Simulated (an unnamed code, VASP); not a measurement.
La: VASP beside the unnamed code

```
La
1.0
     3.83719    0.00000    0.00000
    -1.91860    3.32311    0.00000
     0.00000    0.00000   12.30005
La
4
Cartesian
  3.8372 0.0000 12.3001
  3.8372 0.0000 6.1500
  0.0000 2.2154 9.2250
  1.9186 1.1077 3.0750
```

Alike in both runs: functional RPBE; k mesh 10 × 10 × 3; occupations fermi-dirac, width 0.05 eV; collinear spin.

The unnamed code relaxed the structure, and its values are those at the end. VASP's run is a single point on that final structure, the one shown.

|  | VASP | unnamed code |
| --- | --- | --- |
| version | VASP 6.6.1 | unnamed code |
| potentials or method | VASP PAW PBE potentials, release 64 (La) | plane waves (420 eV) with PAW, scalar-relativistic |
| plane-wave cutoff (eV) | 520 | 420 |
| valence electrons in the cell | 44 | 44 |

|  | VASP | unnamed code | unnamed code less VASP |
| --- | --- | --- | --- |
| pressure (GPa) | 0.0 | 0.0 | -0.04 |
| net moment per atom (μB) | 0.00 | 0.00 | 0.000 |

VASP's potentials were made for PBE, not for RPBE. The unnamed code's warnings: seeded moment not kept.

Spin-orbit coupling is off throughout.
